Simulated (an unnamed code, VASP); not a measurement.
## Two plane-wave programs on HfO2

INCAR

```
SYSTEM = HfO2
PREC = Accurate ; ENCUT = 600
EDIFF = 1E-7 ; ISMEAR = 0
SIGMA = 0.02 ; LREAL = .False.
LASPH = .True. ; NELM = 80
ALGO = Normal ; ISIF = 3
LWAVE = .False. ; LCHARG = .False.
GGA = PE ; IBRION = 2
NSW = 100 ; EDIFFG = -0.005
```

File KPOINTS:

```
regular mesh
0
Gamma
  6 6 4
  0 0 0
```

Contents of POSCAR:

```
HfO2
1.0
    3.6033152049      0.0000000000      0.0000000000
    0.0000000000      3.6033152049      0.0000000000
    0.0000000000      0.0000000000      5.2506281652
Hf O
2 4
Direct
    0.5000000000      0.5000000000      0.5000000000
    0.0000000000      0.0000000000      0.0000000000
    0.0000000000      0.5000000000      0.6950112644
    0.5000000000      0.0000000000      0.8049887356
    0.5000000000      0.0000000000      0.3049887356
    0.0000000000      0.5000000000      0.1950112644
```

Input for the unnamed code:

```yaml
crystal:
  lattice:
    - [3.6033152049, 0.0, 0.0]
    - [0.0, 3.6033152049, 0.0]
    - [0.0, 0.0, 5.2506281652]
  atoms:
    - { symbol: Hf, position: [0.5, 0.5, 0.5] }
    - { symbol: Hf, position: [0.0, 0.0, 0.0] }
    - { symbol: O, position: [0.0, 0.5, 0.6950112644] }
    - { symbol: O, position: [0.5, 0.0, 0.8049887356] }
    - { symbol: O, position: [0.5, 0.0, 0.3049887356] }
    - { symbol: O, position: [0.0, 0.5, 0.1950112644] }
basis:
  ecutwfc: 420
kpoints:
  mp_grid: { grid: [6, 6, 4] }
hamiltonian:
  xc: pbe
scf:
  occupations: { method: gaussian, width: 0.02 }
output:
  forces: true
  stress: true
  eigenvalues: true
relax:
  adjacent_minimum: "off"
  f_tol: 0.005
  max_steps: 80
  cell: { stress_tol: 0.05 }
```

Alike in both runs: task relaxation of cell and atoms; functional PBE; k mesh 6 × 6 × 4; occupations gaussian, width 0.02 eV; no spin polarisation.

|  | VASP | unnamed code |
| --- | --- | --- |
| version | VASP 6.6.1 | unnamed code |
| potentials or method | VASP PAW PBE potentials, release 64 (Hf_pv, O) | scalar-relativistic, plane waves, PAW |
| plane-wave cutoff (eV) | 600 | 420 |
| valence electrons in the cell | 44 | 76 |

```tsv
	VASP	unnamed code	unnamed code less VASP
gap on the k mesh at the Fermi level, each at its own relaxed structure (eV)	4.69	4.67	-0.018
relaxed volume (Å³/atom)	11.21	11.40	+0.184
relaxed length of the cell vector where the two differ most in proportion (Å)	5.226	5.264	+0.0375
```

VASP's potentials hold 44 valence electrons a cell and the unnamed code's 76, so a difference there can come from the potentials and not from the codes.

Spin-orbit coupling is off throughout.

Wall times: PBE cell relaxation in the unnamed code, 18 s on 2 threads of Arm Neoverse V1. Each time covers all that its run computed. The hosts were shared, and the unnamed code was a development build.
